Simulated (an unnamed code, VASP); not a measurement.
## W: VASP beside the unnamed code

```xyz
1
Lattice="-1.5844 1.5844 1.5844 1.5844 -1.5844 1.5844 1.5844 1.5844 -1.5844" Properties=species:S:1:pos:R:3 pbc="T T T"
W     0.0000    0.0000    0.0000
```

Alike in both runs: functional r2SCAN; k mesh 24 × 24 × 24; occupations gaussian, width 0.1 eV; no spin polarisation.

The unnamed code relaxed the structure, and its values are those at the end. VASP's run is a single point on that final structure, the one shown.

|  | VASP | unnamed code |
| --- | --- | --- |
| version | VASP 6.6.1 | unnamed code |
| potentials or method | VASP PAW PBE potentials, release 64 (W_sv) | scalar-relativistic, plane waves, PAW |
| plane-wave cutoff (eV) | 520 | 500 |
| valence electrons in the cell | 14 | 14 |

|  | VASP | unnamed code | unnamed code less VASP |
| --- | --- | --- | --- |
| gap on the k mesh at the Fermi level (eV) | none | none | - |
| pressure (GPa) | 1.2 | 0.0 | -1.22 |

VASP's potentials were made for PBE, not for r2SCAN. A gap of «none» marks a metal or a gap that the smearing closes.

Neither program's run includes spin-orbit coupling.
